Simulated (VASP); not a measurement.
# Zn16Se16F (a cell with a defect) in VASP: single point with PBE

Aim: the single point of Zn16Se16F (a cell with a defect) with PBE.

All numbers are computed with VASP 6.6.1; they aren't measurements. Logs are shortened: lines on timing, memory, paths and dates and some standing lists are left out, and cuts for length are marked.

## Step 1: The cell of the first run

The cell holds a defect, 33 atoms: a = 9.812 Å, b = 9.812 Å, c = 9.812 Å, α = 109.47°, β = 109.47°, γ = 109.47°.

## Step 2: Single point, PBE, collinear spin

INCAR

```
SYSTEM = Zn16Se16F
  ALGO = Normal
  EDIFF = 1E-6
  ENCUT = 520
  GGA = PE
  GGA_COMPAT = .False.
  ISIF = 2
  ISMEAR = -1
  ISPIN = 2
  LASPH = .True.
  LCHARG = .False.
  LORBIT = 11
  LREAL = Auto
  LWAVE = .False.
  MAGMOM = 0 0 0 0.01 0 0 0.01 0 0.01 0 0 0 0 0 0 0.01 0 0 0 0.08 0 0 0.01 0.33 0.01 0 0.01 0.03 0.01 0 0 0.03 0.15
  NBANDS = 174
  NELM = 200
  NUPDOWN = 1.0
  PREC = Accurate
  SIGMA = 0.01
```

KPOINTS

```
k-points
0
Gamma
  1 1 1
  0 0 0
```

POSCAR

```
Zn16Se16F
1.0
   -5.6648850000      5.6648850000     -5.6648850000
    5.6648850000      5.6648850000      5.6648850000
    5.6648850000     -5.6648850000     -5.6648850000
Zn Se F
16 16 1
Direct
    0.0015000305     -0.0034250475     -0.0061199830
    0.0201048212      0.2705596848      0.7641193069
    0.0015488399      0.5004524364      0.4900885896
   -0.0056074395      0.7489852839      0.2424453453
    0.2499072797     -0.0034216052      0.7453484051
    0.2499702995      0.2519977016      0.4900952093
    0.2498196345      0.5003012418      0.2227843107
    0.2497904194      0.7291320124     -0.0062537898
    0.5048255172      0.0040192343      0.4975276638
    0.4984998813      0.2449493679      0.2424715594
    0.4786200426      0.5002614351     -0.0062827401
    0.4985811716      0.7491026738      0.7386353827
    0.7537537832      0.0042480121      0.2490181178
    0.7461596308      0.2520148247     -0.0060761163
    0.7461390655      0.5004026560      0.7453804446
    0.7535805228      0.7553844429      0.4975843287
   -0.0000172996      0.0005343445      0.2439493476
   -0.0103990637      0.2400713342     -0.0062433748
   -0.0104542281      0.5001055626      0.7335021805
   -0.0001220678      0.7503509780      0.4939553936
    0.2499588253     -0.0075065955     -0.0060965050
    0.2495606707      0.2399785697      0.7334675814
    0.2500706546      0.5005361980      0.4862113706
    0.2495633186      0.7604957559      0.2540559076
    0.4999195924      0.0004902130      0.7439527899
    0.4998739604      0.2503695132      0.4939724284
    0.5100307420      0.5001257748      0.2540636747
    0.5101672849      0.7606360059     -0.0061716169
    0.7571191648      0.0076230144      0.5012019661
    0.7500463822      0.2504733988      0.2439654997
    0.7420095024      0.5004429040     -0.0060746158
    0.7499793906      0.7503921968      0.7439352255
    0.2498741810     -0.4996475657     -0.0061379004
```

Potentials or basis: VASP PAW PBE potentials, release 64 (Zn, Se, F).

On the command line:

```console
$ cat potpaw_PBE.64/Zn/POTCAR potpaw_PBE.64/Se/POTCAR potpaw_PBE.64/F/POTCAR > POTCAR
$ mpirun -np 1 vasp_gam > vasp.out
```

OUTCAR:

```text
SYSTEM = Zn16Se16F
   EDIFF = 1E-6
   ENCUT = 520
   GGA = PE
   ISIF = 2
   ISMEAR = -1
   ISPIN = 2
   LASPH = .True.
   LORBIT = 11
   LREAL = Auto
   NELM = 200
   NUPDOWN = 1.0
   PREC = Accurate

 ion  position               nearest neighbor table
   1  0.002  0.997  0.994-  18 2.43  32 2.45  17 2.45  21 2.45
   2  0.020  0.271  0.764-  33 2.25  22 2.47  19 2.47  18 2.47  29 2.58
   3  0.002  0.500  0.490-  19 2.43  20 2.45  30 2.45  23 2.45
   4  0.994  0.749  0.242-  24 2.43  17 2.45  20 2.45  31 2.45
   5  0.250  0.997  0.745-  22 2.43  25 2.45  20 2.45  21 2.45
   6  0.250  0.252  0.490-  22 2.43  26 2.45  17 2.45  23 2.45
   7  0.250  0.500  0.223-  33 2.25  18 2.47  27 2.47  24 2.47  23 2.58
   8  0.250  0.729  0.994-  33 2.25  19 2.47  28 2.47  24 2.47  21 2.58
   9  0.505  0.004  0.498-  24 2.43  26 2.45  25 2.45  29 2.45
  10  0.498  0.245  0.242-  27 2.43  30 2.45  26 2.45  21 2.45
  11  0.479  0.500  0.994-  33 2.25  28 2.47  22 2.47  27 2.47  31 2.58
  12  0.499  0.749  0.739-  28 2.43  25 2.45  32 2.45  23 2.45
  13  0.754  0.004  0.249-  28 2.43  30 2.44  17 2.45  29 2.45
  14  0.746  0.252  0.994-  18 2.43  25 2.45  30 2.45  31 2.45
  15  0.746  0.500  0.745-  19 2.43  32 2.45  26 2.45  31 2.45
  16  0.754  0.755  0.498-  27 2.43  20 2.45  32 2.45  29 2.45
  17  1.000  0.001  0.244-  13 2.45   4 2.45   6 2.45   1 2.45
[... 14 lines left out ...]
  32  0.750  0.750  0.744-  15 2.45  12 2.45  16 2.45   1 2.45
  33  0.250  0.500  0.994-  11 2.25   8 2.25   7 2.25   2 2.25

  LATTYP: Found a body centered cubic cell.
 ALAT       =    11.3297700000

  Lattice vectors:

 A1 = (  -5.6648850000,   5.6648850000,  -5.6648850000)
 A2 = (   5.6648850000,   5.6648850000,   5.6648850000)
 A3 = (   5.6648850000,  -5.6648850000,  -5.6648850000)

Analysis of symmetry for initial positions (statically):
=====================================================================
 Subroutine PRICEL returns:
 Original cell was already a primitive cell.

 Routine SETGRP: Setting up the symmetry group for a
 body centered cubic supercell.

 Subroutine GETGRP returns: Found  1 space group operations
 (whereof  1 operations were pure point group operations)
 out of a pool of 48 trial point group operations.

The static configuration has the point symmetry C_1 .

Analysis of symmetry for dynamics (positions and initial velocities):
=====================================================================
 Subroutine PRICEL returns:
 Original cell was already a primitive cell.

 Routine SETGRP: Setting up the symmetry group for a
 body centered cubic supercell.

 Subroutine GETGRP returns: Found  1 space group operations
 (whereof  1 operations were pure point group operations)
 out of a pool of 48 trial point group operations.

The dynamic configuration has the point symmetry C_1 .

Analysis of structural, dynamic, and magnetic symmetry:
=====================================================================
 Subroutine PRICEL returns:
 Original cell was already a primitive cell.

 Routine SETGRP: Setting up the symmetry group for a
 body centered cubic supercell.

 Subroutine GETGRP returns: Found  1 space group operations
 (whereof  1 operations were pure point group operations)
 out of a pool of 48 trial point group operations.

The overall configuration has the point symmetry C_1 .

 Subroutine INISYM returns: Found  1 space group operations
 (whereof  1 operations are pure point group operations),
 and found     1 'primitive' translations

----------------------------------------------------------------------------------------

                                     Primitive cell

  volume of cell :     727.1655

  direct lattice vectors                    reciprocal lattice vectors
    -5.664885000  5.664885000 -5.664885000     0.000000000  0.088263045 -0.088263045
     5.664885000  5.664885000  5.664885000     0.088263045  0.088263045  0.000000000
     5.664885000 -5.664885000 -5.664885000     0.088263045  0.000000000 -0.088263045

  length of vectors
     9.811868639  9.811868639  9.811868639     0.124822795  0.124822795  0.124822795

  position of ions in fractional coordinates (direct lattice)
     0.001500030  0.996574952  0.993880017
     0.020104821  0.270559685  0.764119307
     0.001548840  0.500452436  0.490088590
     0.994392561  0.748985284  0.242445345
     0.249907280  0.996578395  0.745348405
     0.249970299  0.251997702  0.490095209
[... 25 lines left out ...]
     0.749979391  0.750392197  0.743935226
     0.249874181  0.500352434  0.993862100

  ion indices of the primitive-cell ions
   primitive index   ion index
                 1           1
                 2           2
                 3           3
                 4           4
                 5           5
                 6           6
[... 25 lines left out ...]
                32          32
                33          33

----------------------------------------------------------------------------------------

 KPOINTS: k-points

Automatic generation of k-mesh.
 Grid dimensions read from file:
 generate k-points for:    1    1    1

 Generating k-lattice:

  Cartesian coordinates                     Fractional coordinates (reciprocal lattice)
     0.000000000  0.088263045 -0.088263045     1.000000000  0.000000000  0.000000000
     0.088263045  0.088263045  0.000000000     0.000000000  1.000000000  0.000000000
     0.088263045  0.000000000 -0.088263045     0.000000000  0.000000000  1.000000000

  Length of vectors
     0.124822795  0.124822795  0.124822795

  Shift w.r.t. Gamma in fractional coordinates (k-lattice)
     0.000000000  0.000000000  0.000000000

 Subroutine IBZKPT returns following result:
 ===========================================

 Found      1 irreducible k-points:

 Following reciprocal coordinates:
            Coordinates               Weight
  0.000000  0.000000  0.000000      1.000000
   k-points           NKPTS =      1   k-points in BZ     NKDIM =      1   number of bands    NBANDS=    174
   number of dos      NEDOS =    301   number of ions     NIONS =     33
   total plane-waves  NPLWV = 512000
   dimension x,y,z NGX =    80 NGY =   80 NGZ =   80
   dimension x,y,z NGXF=   160 NGYF=  160 NGZF=  160
   ions per type =              16  16   1
   NGX,Y,Z   is equivalent  to a cutoff of  13.55, 13.55, 13.55 a.u.
   NGXF,Y,Z  is equivalent  to a cutoff of  27.11, 27.11, 27.11 a.u.
 SYSTEM =  Zn16Se16F
   PREC   = accura    normal or accurate (medium, high low for compatibility)
   ISTART =      0    job   : 0-new  1-cont  2-samecut
   ICHARG =      2    charge: 1-file 2-atom 10-const
   ISPIN  =      2    spin polarized calculation?
   LNONCOLLINEAR =      F non collinear calculations
   LSORBIT =      F    spin-orbit coupling
   LASPH  =      T    aspherical Exc in radial PAW
   ENCUT  =  520.0 eV  38.22 Ry    6.18 a.u.  18.24 18.24 18.24*2*pi/ulx,y,z
   NELM   =    200;   NELMIN=  2; NELMDL= -5     # of ELM steps
   EDIFF  = 0.1E-05   stopping-criterion for ELM
   LREAL  =      T    real-space projection
   EDIFFG = 0.1E-04   stopping-criterion for IOM
   NSW    =      0    number of steps for IOM
   IBRION =     -1    ionic relax: 0-MD 1-quasi-New 2-CG
   NFREE  =      0    steps in history (QN), initial steepest desc. (CG)
   ISIF   =      2    stress and relaxation
   ISYM   =      2    0-nonsym 1-usesym 2-fastsym
   POTIM  = 0.5000    time-step for ionic-motion
   TEBEG  =    0.0;   TEEND  =   0.0 temperature during run
   PSTRESS=    0.0 pullay stress
   NELECT =     295.0000    total number of electrons
   NUPDOWN=       1.0000    fix difference up-down
   EMIN   =  10.00;   EMAX   =-10.00  energy-range for DOS
   EFERMI =   0.00;   METHOD = LEGACY
   ISMEAR =    -1;   SIGMA  =   0.01  broadening in eV -4-tet -1-fermi 0-gaus
   EFERMI_NEDOS =   21; number of points for ismear=-14 and -15
   IALGO  =     38    algorithm
   IMIX   =      4    mixing-type and parameters
     AMIX     =   0.40;   BMIX     =  1.00
     AMIX_MAG =   1.60;   BMIX_MAG =  1.00
  volume/ion in A,a.u.               =      22.04       148.70
  Fermi-wavevector in a.u.,A,eV,Ry     =   1.211912  2.290182 19.983293  1.468731
  Thomas-Fermi vector in A             =   2.347413
   LORBIT       =     11    0 simple, 1 ext, 2 COOP (PROOUT), +10 PAW based schemes
   GGA     = PE    functional components
   LHFCALC =     F    Hartree Fock is set to
   AEXX    =    0.0000 exact exchange contribution
   IVDW    =     0    specifies the selected vdW correction
   LEPSILON=     F    determine dielectric tensor
   LRPA    =     F    only Hartree local field effects (RPA)
 spin polarized calculation
  energy-cutoff  :      520.00
  volume of cell :      727.17
 maximum number of plane-waves:      9739
 NGX is ok and might be reduce to    80
   NGX = 37   NGY = 37   NGZ = 37

 number of electron     295.0000024 magnetization       1.0000008

 Free energy of the ion-electron system (eV)
  ---------------------------------------------------
  ext. energy  EPLUGINS =         0.00000000
  ---------------------------------------------------
  free energy    TOTEN  =       -97.35918811 eV

  energy without entropy =      -97.34009996  energy(sigma->0) =      -97.34964403

 E-fermi :   1.7525     XC(G=0):  -9.3814

 val. band max:        1.7461969607   @ k =   0.0000   0.0000   0.0000
 cond. band min:       3.0859907192   @ k =   0.0000   0.0000   0.0000
 fundamental gap:      1.3397937585
 Fermi energy:         1.9493735938

 spin component 1

 k-point     1 :       0.0000    0.0000    0.0000
  band No.  band energies     occupation
      1     -20.5477      1.00000
      2     -11.5667      1.00000
      3     -10.8919      1.00000
      4     -10.8919      1.00000
      5     -10.8917      1.00000
      6     -10.8582      1.00000
[... 151 lines left out ...]
    158       5.8334      0.00000
    159       5.8339      0.00000
 Fermi energy:         1.7524756737

 spin component 2

 k-point     1 :       0.0000    0.0000    0.0000
  band No.  band energies     occupation
      1     -20.5457      1.00000
      2     -11.5253      1.00000
      3     -10.8480      1.00000
      4     -10.8480      1.00000
      5     -10.8477      1.00000
      6     -10.8134      1.00000
[... 151 lines left out ...]
    158       5.8488      0.00000
    159       5.8493      0.00000
 [bands above 159 left out]

------------------------ aborting loop because EDIFF is reached ----------------------------------------

  FORCE on cell =-STRESS in cart. coord.  units (eV):
  Direction    XX          YY          ZZ          XY          YZ          ZX
  --------------------------------------------------------------------------------------
  -------------------------------------------------------------------------------------
  Total       15.1360982     15.1221673     15.1185964      0.0360798     -0.0394650      0.0512584
  in kB       33.3496464     33.3189522     33.3110843      0.0794954     -0.0869541      0.1129387
  external PRESSURE =      33.3265610 kB  Pullay stress =       0.0000000 kB

 VOLUME and BASIS-vectors are now :
 -----------------------------------------------------------------------------
  energy-cutoff  :      520.00
  volume of cell :      727.17
      direct lattice vectors                 reciprocal lattice vectors
    -5.664885000  5.664885000 -5.664885000     0.000000000  0.088263045 -0.088263045
     5.664885000  5.664885000  5.664885000     0.088263045  0.088263045  0.000000000
     5.664885000 -5.664885000 -5.664885000     0.088263045  0.000000000 -0.088263045

 POSITION                                       TOTAL-FORCE (eV/Angst)
 -----------------------------------------------------------------------------------
     11.26720      0.02376      0.00677         0.001031     -0.001891     -0.000156
      5.74745     -2.68207     -2.90985        -0.008654     -0.010105      0.011333
      5.60253      0.06748      0.04994         0.000738     -0.002527      0.001630
     -0.01678      8.50261     -2.76363         0.000549     -0.000784     -0.000916
      8.45212      2.83889      0.00749        -0.000239     -0.002311     -0.001315
      2.78782      0.06726     -2.76485        -0.002276     -0.001871     -0.000507
[... 25 lines left out ...]
      4.21665      4.28512     -4.21197         0.001202      0.000970      0.000534
      7.04905     -1.38017     -4.21118         0.000178      0.000990     -0.001950
 -----------------------------------------------------------------------------------
    total drift:                               -0.001750      0.013206      0.015479

  FREE ENERGIE OF THE ION-ELECTRON SYSTEM (eV)
  ---------------------------------------------------
  free  energy   TOTEN  =       -97.3591881065 eV

  energy  without entropy=      -97.3400999586  energy(sigma->0) =      -97.34964403

 total charge

# of ion       s       p       d       tot
------------------------------------------
    1        0.531   0.457   9.786  10.774
    2        0.497   0.411   9.802  10.710
    3        0.531   0.458   9.786  10.774
    4        0.531   0.458   9.786  10.774
    5        0.531   0.457   9.786  10.774
    6        0.531   0.458   9.786  10.774
[... 25 lines left out ...]
   32        1.427   2.452   0.031   3.909
   33        1.748   4.344   0.000   6.091
--------------------------------------------------
tot         32.960  50.615 157.110 240.686

 magnetization (x)

# of ion       s       p       d       tot
------------------------------------------
    1       -0.001   0.001   0.007   0.007
    2       -0.001   0.001   0.006   0.006
    3       -0.001   0.001   0.007   0.007
    4       -0.001   0.001   0.007   0.007
    5       -0.001   0.001   0.007   0.007
    6       -0.001   0.001   0.007   0.007
[... 25 lines left out ...]
   32        0.001   0.038   0.000   0.039
   33       -0.000   0.001   0.000   0.001
--------------------------------------------------
tot         -0.005   0.641   0.112   0.749
```

Wall time 11 min (1 thread of Intel Xeon Platinum 8375C at 2.90GHz (Ice Lake), shared host); peak memory 1.4 GiB.

What came out:

```
Free energy                                           : -97.3592 eV
Pressure                                              : 3.3 GPa
Largest force                                         : 0.023 eV/Å
Net moment                                            : 1.00 μB per cell
Site moments                                          : Zn +0.01; Se +0.04; F +0.00 μB
Valence electrons inside the program's atomic spheres : Zn 10.77, 10.71 (each value once); Se 3.91, 3.89 (each value once); F 6.09
```

Forces in eV/Å, atoms in the order of the input:
```
Zn   0.001 -0.002  0.000
Zn  -0.009 -0.010  0.011
Zn   0.001 -0.003  0.002
Zn   0.001 -0.001 -0.001
Zn   0.000 -0.002 -0.001
Zn  -0.002 -0.002 -0.001
Zn   0.014 -0.013 -0.014
Zn   0.014  0.013  0.011
Zn   0.002  0.000 -0.002
Zn   0.000 -0.001 -0.001
Zn  -0.013  0.012 -0.015
Zn  -0.001  0.002 -0.001
Zn   0.001 -0.002 -0.002
Zn   0.000 -0.003  0.000
Zn   0.001 -0.003  0.000
Zn   0.001  0.000 -0.002
Se  -0.001  0.000  0.002
Se   0.004 -0.021 -0.003
Se  -0.002  0.003  0.019
Se   0.001  0.002  0.003
Se  -0.006 -0.003 -0.004
Se  -0.020  0.002  0.002
Se  -0.007  0.008  0.009
Se   0.018 -0.003 -0.004
Se  -0.001  0.002  0.001
Se   0.000  0.002  0.001
Se   0.003 -0.001 -0.018
Se  -0.003  0.015  0.004
Se   0.005  0.008 -0.004
Se   0.000  0.002  0.003
Se  -0.001 -0.003  0.006
Se   0.001  0.001  0.001
F    0.000  0.001 -0.002
```

Caveat: the k points lie up to 0.78 Å⁻¹ apart; the total moment is fixed, so each spin has its own Fermi level and the state may be an excited one.
